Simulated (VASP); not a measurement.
# Ga5As2N3 (I-4m2) in VASP: a series of runs

Runs on Ga5As2N3. Level: PBE. Tasks: single point.

Program: VASP 6.6.1. These are calculated values, not measurements. Logs are shortened: lines on timing, memory, paths and dates and some standing lists are left out, and cuts for length are marked.

**1. The cell of the first run**

Symmetry: I-4m2, No. 119, tetragonal system. Conventional cell: a = 3.580 Å, b = 3.580 Å, c = 24.661 Å, α = 90.00°, β = 90.00°, γ = 90.00°. Ga (site symmetry 2mm) has 2 N at 2.07 Å and 2 As at 2.39 Å within 2.7 Å. Within 2.7 Å of Ga (site symmetry 2mm) lie 4 N at 2.04 to 2.05 Å. Within 3.1 Å of Ga (site symmetry -4m2) lie 4 As at 2.38 Å. Within 3.1 Å of As (site symmetry 2mm) lie 4 Ga at 2.38 to 2.39 Å. Within 2.7 Å of N (site symmetry 2mm) lie 4 Ga at 2.05 to 2.07 Å. Within 2.7 Å of N (site symmetry -4m2) lie 4 Ga at 2.04 Å.

**2. Single point, PBE**

File INCAR:

```
  ALGO = Normal
  EDIFF = 1E-6
  ENCUT = 520
  GGA = PE
  ISIF = 2
  ISMEAR = 0
  LASPH = T
  LCHARG = F
  LREAL = F
  LWAVE = F
  NBANDS = 56
  NELM = 60
  PREC = Accurate
  SIGMA = 0.1
```

File KPOINTS:

```
k-points
0
Gamma
  6 6 6
```

File POSCAR:

```
Ga5As2N3
1.0
   -1.7900554581      1.7900554581     12.3303675840
    1.7900554581     -1.7900554581     12.3303675840
    1.7900554581      1.7900554581    -12.3303675840
Ga As N
5 2 3
Direct
    0.6278377630      0.6278377630      0.0000000000
    0.2100240002      0.2100240002      0.0000000000
    0.7899759998      0.7899759998      0.0000000000
    0.3721622370      0.3721622370      0.0000000000
    0.0000000000      0.0000000000      0.0000000000
    0.9364897257      0.4364897257      0.5000000000
    0.5635102743      0.0635102743      0.5000000000
    0.1699191218      0.6699191218      0.5000000000
    0.7500000000      0.2500000000      0.5000000000
    0.3300808782      0.8300808782      0.5000000000
```

Potentials or basis: VASP PAW PBE potentials, release 64 (Ga_d, As, N).

On the command line:

```bash
> cat potpaw_PBE.64/Ga_d/POTCAR potpaw_PBE.64/As/POTCAR potpaw_PBE.64/N/POTCAR > POTCAR
> mpirun -np 1 vasp_std > vasp.out
```

OUTCAR:

```text
EDIFF = 1E-6
   ENCUT = 520
   GGA = PE
   ISIF = 2
   ISMEAR = 0
   LASPH = T
   LREAL = F
   NELM = 60
   PREC = Accurate

 ion  position               nearest neighbor table
   1  0.628  0.628  0.000-   8 2.07   8 2.07   7 2.39   7 2.39
   2  0.210  0.210  0.000-   9 2.04   9 2.04   8 2.05   8 2.05
   3  0.790  0.790  0.000-   9 2.04   9 2.04  10 2.05  10 2.05
   4  0.372  0.372  0.000-  10 2.07  10 2.07   6 2.39   6 2.39
   5  0.000  0.000  0.000-   7 2.38   6 2.38   7 2.38   6 2.38
   6  0.936  0.436  0.500-   5 2.38   5 2.38   4 2.39   4 2.39
   7  0.564  0.064  0.500-   5 2.38   5 2.38   1 2.39   1 2.39
   8  0.170  0.670  0.500-   2 2.05   2 2.05   1 2.07   1 2.07
   9  0.750  0.250  0.500-   3 2.04   2 2.04   3 2.04   2 2.04
  10  0.330  0.830  0.500-   3 2.05   3 2.05   4 2.07   4 2.07

  LATTYP: Found a body centered tetragonal cell.
 ALAT       =     3.5801109162
 C/A-ratio  =     6.8882600973

  Lattice vectors:

 A1 = (  -1.7900554581,   1.7900554581,  12.3303675840)
 A2 = (   1.7900554581,  -1.7900554581,  12.3303675840)
 A3 = (   1.7900554581,   1.7900554581, -12.3303675840)

Analysis of symmetry for initial positions (statically):
=====================================================================
 Subroutine PRICEL returns:
 Original cell was already a primitive cell.

 Routine SETGRP: Setting up the symmetry group for a
 body centered tetragonal supercell.

 Subroutine GETGRP returns: Found  8 space group operations
 (whereof  8 operations were pure point group operations)
 out of a pool of 16 trial point group operations.

The static configuration has the point symmetry D_2d.

Analysis of symmetry for dynamics (positions and initial velocities):
=====================================================================
 Subroutine PRICEL returns:
 Original cell was already a primitive cell.

 Routine SETGRP: Setting up the symmetry group for a
 body centered tetragonal supercell.

 Subroutine GETGRP returns: Found  8 space group operations
 (whereof  8 operations were pure point group operations)
 out of a pool of 16 trial point group operations.

The dynamic configuration has the point symmetry D_2d.

 Subroutine INISYM returns: Found  8 space group operations
 (whereof  8 operations are pure point group operations),
 and found     1 'primitive' translations

----------------------------------------------------------------------------------------

                                     Primitive cell

  volume of cell :     158.0407

  direct lattice vectors                    reciprocal lattice vectors
    -1.790055458  1.790055458 12.330367584     0.000000000  0.279320955  0.040550292
     1.790055458 -1.790055458 12.330367584     0.279320955  0.000000000  0.040550292
     1.790055458  1.790055458-12.330367584     0.279320955  0.279320955  0.000000000

  length of vectors
    12.587555833 12.587555833 12.587555833     0.282249043  0.282249043  0.395019483

  position of ions in fractional coordinates (direct lattice)
     0.627837763  0.627837763  0.000000000
     0.210024000  0.210024000  0.000000000
     0.789976000  0.789976000  0.000000000
     0.372162237  0.372162237  0.000000000
     0.000000000  0.000000000  0.000000000
     0.936489726  0.436489726  0.500000000
     0.563510274  0.063510274  0.500000000
     0.169919122  0.669919122  0.500000000
     0.750000000  0.250000000  0.500000000
     0.330080878  0.830080878  0.500000000

  ion indices of the primitive-cell ions
   primitive index   ion index
                 1           1
                 2           2
                 3           3
                 4           4
                 5           5
                 6           6
                 7           7
                 8           8
                 9           9
                10          10

----------------------------------------------------------------------------------------

 KPOINTS: k-points

Automatic generation of k-mesh.
 Grid dimensions read from file:
 generate k-points for:    6    6    6

 Generating k-lattice:

  Cartesian coordinates                     Fractional coordinates (reciprocal lattice)
     0.000000000  0.046553492  0.006758382     0.166666667  0.000000000 -0.000000000
     0.046553492  0.000000000  0.006758382     0.000000000  0.166666667 -0.000000000
     0.046553492  0.046553492  0.000000000     0.000000000  0.000000000  0.166666667

  Length of vectors
     0.047041507  0.047041507  0.065836580

  Shift w.r.t. Gamma in fractional coordinates (k-lattice)
     0.000000000  0.000000000  0.000000000

 Subroutine IBZKPT returns following result:
 ===========================================

 Found     30 irreducible k-points:

 Following reciprocal coordinates:
            Coordinates               Weight
  0.000000  0.000000  0.000000      1.000000
  0.166667  0.000000  0.000000      8.000000
  0.333333  0.000000  0.000000      8.000000
  0.500000  0.000000  0.000000      4.000000
  0.166667  0.166667 -0.000000      8.000000
  0.333333  0.166667  0.000000     16.000000
[... 16 lines left out ...]
 -0.333333 -0.333333  0.166667      8.000000
 -0.166667 -0.333333  0.166667      8.000000
 [... further k-points ...]
   k-points           NKPTS =     30   k-points in BZ     NKDIM =     30   number of bands    NBANDS=     56
   number of dos      NEDOS =    301   number of ions     NIONS =     10
   total plane-waves  NPLWV = 884736
   dimension x,y,z NGX =    96 NGY =   96 NGZ =   96
   dimension x,y,z NGXF=   192 NGYF=  192 NGZF=  192
   ions per type =               5   2   3
   NGX,Y,Z   is equivalent  to a cutoff of  12.68, 12.68, 12.68 a.u.
   NGXF,Y,Z  is equivalent  to a cutoff of  25.36, 25.36, 25.36 a.u.
 SYSTEM =  unknown system
   PREC   = accura    normal or accurate (medium, high low for compatibility)
   ISTART =      0    job   : 0-new  1-cont  2-samecut
   ICHARG =      2    charge: 1-file 2-atom 10-const
   ISPIN  =      1    spin polarized calculation?
   LNONCOLLINEAR =      F non collinear calculations
   LSORBIT =      F    spin-orbit coupling
   LASPH  =      T    aspherical Exc in radial PAW
   ENCUT  =  520.0 eV  38.22 Ry    6.18 a.u.  23.40 23.40 23.40*2*pi/ulx,y,z
   NELM   =     60;   NELMIN=  2; NELMDL= -5     # of ELM steps
   EDIFF  = 0.1E-05   stopping-criterion for ELM
   LREAL  =      F    real-space projection
[... 7 lines left out ...]
   TEBEG  =    0.0;   TEEND  =   0.0 temperature during run
   PSTRESS=    0.0 pullay stress
   NELECT =      90.0000    total number of electrons
   NUPDOWN=      -1.0000    fix difference up-down
   EMIN   =  10.00;   EMAX   =-10.00  energy-range for DOS
   EFERMI =   0.00;   METHOD = LEGACY
   ISMEAR =     0;   SIGMA  =   0.10  broadening in eV -4-tet -1-fermi 0-gaus
   EFERMI_NEDOS =   21; number of points for ismear=-14 and -15
   IALGO  =     38    algorithm
   IMIX   =      4    mixing-type and parameters
     AMIX     =   0.40;   BMIX     =  1.00
     AMIX_MAG =   1.60;   BMIX_MAG =  1.00
  volume/ion in A,a.u.               =      15.80       106.65
  Fermi-wavevector in a.u.,A,eV,Ry     =   1.356957  2.564276 25.052838  1.841332
  Thomas-Fermi vector in A             =   2.483916
   LORBIT       =      0    0 simple, 1 ext, 2 COOP (PROOUT), +10 PAW based schemes
   GGA     = PE    functional components
   LHFCALC =     F    Hartree Fock is set to
   AEXX    =    0.0000 exact exchange contribution
   IVDW    =     0    specifies the selected vdW correction
   LEPSILON=     F    determine dielectric tensor
   LRPA    =     F    only Hartree local field effects (RPA)
 non-spin polarized calculation
 Gauss-broadening in eV      SIGMA  =   0.10
  energy-cutoff  :      520.00
  volume of cell :      158.04
 maximum number of plane-waves:      4282
 NGX is ok and might be reduce to    96

 number of electron      90.0000006 magnetization

 Free energy of the ion-electron system (eV)
  ---------------------------------------------------
  ext. energy  EPLUGINS =         0.00000000
  ---------------------------------------------------
  free energy    TOTEN  =       -50.38823611 eV

  energy without entropy =      -50.38254754  energy(sigma->0) =      -50.38539182

 E-fermi :   5.6733     XC(G=0): -10.6172

 val. band max:        5.6025379031   @ k =  -0.3333  -0.3333   0.3333
 cond. band min:       5.9831800981   @ k =   0.1667   0.0000   0.0000
 fundamental gap:      0.3806421949
 Fermi energy:         5.6733035638

 k-point     1 :       0.0000    0.0000    0.0000
  band No.  band energies     occupation
      1     -11.1058      2.00000
      2     -10.7752      2.00000
      3     -10.7390      2.00000
      4      -9.8134      2.00000
      5      -9.8134      2.00000
      6      -9.7843      2.00000
[... 48 lines left out ...]
     55      10.4126      0.00000
     56      10.4126      0.00000

 k-point     2 :       0.1667    0.0000    0.0000
  band No.  band energies     occupation
      1     -11.0091      2.00000
      2     -10.7526      2.00000
      3     -10.7244      2.00000
      4      -9.8177      2.00000
      5      -9.8061      2.00000
      6      -9.7690      2.00000
[... 48 lines left out ...]
     55      10.6475      0.00000
     56      11.2002      0.00000

 k-point     3 :       0.3333    0.0000    0.0000
  band No.  band energies     occupation
      1     -10.8419      2.00000
      2     -10.7222      2.00000
      3     -10.7013      2.00000
      4      -9.8489      2.00000
      5      -9.7890      2.00000
      6      -9.7771      2.00000
[... 1172 lines left out ...]
 k-point    23 :      -0.3333   -0.3333    0.1667
  band No.  band energies     occupation
      1     -10.9277      2.00000
      2     -10.7293      2.00000
      3     -10.7077      2.00000
      4      -9.8176      2.00000
      5      -9.8095      2.00000
      6      -9.7699      2.00000
[... 48 lines left out ...]
     55      11.1004      0.00000
     56      11.5734      0.00000

 k-point    24 :      -0.1667   -0.3333    0.1667
  band No.  band energies     occupation
      1     -11.0089      2.00000
      2     -10.7528      2.00000
      3     -10.7243      2.00000
      4      -9.8177      2.00000
      5      -9.8060      2.00000
      6      -9.7679      2.00000
[... 48 lines left out ...]
     55      10.5589      0.00000
     56      11.2809      0.00000

 [... further k-points ...]
[... 5 lines left out ...]
  --------------------------------------------------------------------------------------
  -------------------------------------------------------------------------------------
  Total        0.1838828      0.1838828      0.1537718      0.0000000      0.0000000      0.0000000
  in kB        1.8641579      1.8641579      1.5588997      0.0000000      0.0000000      0.0000000
  external PRESSURE =       1.7624052 kB  Pullay stress =       0.0000000 kB

 VOLUME and BASIS-vectors are now :
 -----------------------------------------------------------------------------
  energy-cutoff  :      520.00
  volume of cell :      158.04
      direct lattice vectors                 reciprocal lattice vectors
    -1.790055458  1.790055458 12.330367584     0.000000000  0.279320955  0.040550292
     1.790055458 -1.790055458 12.330367584     0.279320955  0.000000000  0.040550292
     1.790055458  1.790055458-12.330367584     0.279320955  0.279320955  0.000000000

 POSITION                                       TOTAL-FORCE (eV/Angst)
 -----------------------------------------------------------------------------------
      0.00000      0.00000     15.48294        -0.000000      0.000000     -0.003322
      0.00000      0.00000      5.17935        -0.000000     -0.000000      0.002333
      0.00000      0.00000     19.48139        -0.000000     -0.000000     -0.002333
      0.00000      0.00000      9.17779        -0.000000      0.000000      0.003322
      0.00000      0.00000      0.00000        -0.000000      0.000000      0.000000
      0.00000      1.79006     10.76416         0.000000     -0.000000      0.015119
      0.00000      1.79006      1.56621         0.000000     -0.000000     -0.015119
      1.79006      0.00000      4.19033        -0.000000      0.000000      0.009413
      0.00000      1.79006      6.16518        -0.000000      0.000000      0.000000
      1.79006      0.00000      8.14004        -0.000000      0.000000     -0.009413
 -----------------------------------------------------------------------------------
    total drift:                                0.000002     -0.000002     -0.000000

  FREE ENERGIE OF THE ION-ELECTRON SYSTEM (eV)
  ---------------------------------------------------
  free  energy   TOTEN  =       -50.3882361052 eV

  energy  without entropy=      -50.3825475429  energy(sigma->0) =      -50.38539182
```

Run time: 56 min. Hardware: 1 thread of Intel Xeon Platinum 8488C (Sapphire Rapids), shared host; peak memory 1.6 GiB.

What came out:

| Quantity | Value |
| --- | --- |
| Free energy | -50.3882 eV |
| Pressure | 0.2 GPa |
| Largest force | 0.015 eV/Å |
| Band gap on the k mesh | zero (bands 45 and 46 overlap by 0.08 eV) |

Forces on the atoms (eV/Å):
```
Ga   0.000  0.000 -0.003
Ga   0.000  0.000  0.002
Ga   0.000  0.000 -0.002
Ga   0.000  0.000  0.003
Ga   0.000  0.000  0.000
As   0.000  0.000  0.015
As   0.000  0.000 -0.015
N    0.000  0.000  0.009
N    0.000  0.000  0.000
N    0.000  0.000 -0.009
```

Levels at points of the mesh, in eV from the Fermi level:
```
           k point  band 43  band 44  band 45  band 46  band 47  band 48
(0.00, 0.00, 0.00)    -1.41    -0.97    -0.15    -0.15     1.53     1.63
(0.50, 0.00, 0.00)    -2.29    -0.31    -0.28     0.57     1.22     1.83
(0.50, 0.50, 0.00)    -3.87    -3.61    -3.49     0.99     1.52     1.82
(0.50, 0.50, 0.50)    -1.37    -0.17    -0.17     0.32     0.67     1.62
```

Caveat: semilocal functionals underestimate gaps, and a narrow one can read as zero.

(Continued in part 2 of 2.)

The gap in the log of VASP goes by the Fermi energy; the results here count the filled bands.